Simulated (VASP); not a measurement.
A run of VASP 6.6.1 is set up as follows.

File INCAR:

```
ALGO = Normal
EDIFF = 1E-8
ENCUT = 520
GGA_COMPAT = False
ISIF = 2
ISMEAR = -1
LASPH = True
LCHARG = False
LEFG = True
LREAL = False
LWAVE = False
NBANDS = 7
NELM = 120
PREC = Accurate
SIGMA = 0.05
```

Contents of KPOINTS:

```
k-points
0
Gamma
  15 15 15
```

File POSCAR:

```
Be
1.0
    2.1435829045      0.0000000000      0.0000000000
    0.0000000000      2.1435829045      0.0000000000
    0.0000000000      0.0000000000      2.1435829045
Be
1
Direct
    0.0000000000      0.0000000000      0.0000000000
```

Potentials or basis: VASP PAW LDA potentials, release 64 (Be).

Launch:

```console
$ cat potpaw_LDA.64/Be/POTCAR > POTCAR
$ mpirun -np 1 vasp_std > vasp.out
```

Problem. What does it give for the pressure?

Solution. -0.2 GPa.

Problem. What does it give for the band gap on the k mesh?

Solution. Zero (band 1 reaches 9.78 eV, above the bottom of band 2 at 3.49 eV).

Caveat: without QUAD_EFG the Cq values of the log hold for a quadrupole moment of 1 mb, not for the nuclei.

Timing: the VASP run behind this needed 4.5 s on one MPI rank of Intel Xeon Platinum 8259CL (Skylake/Cascade Lake). The host was shared with other jobs.
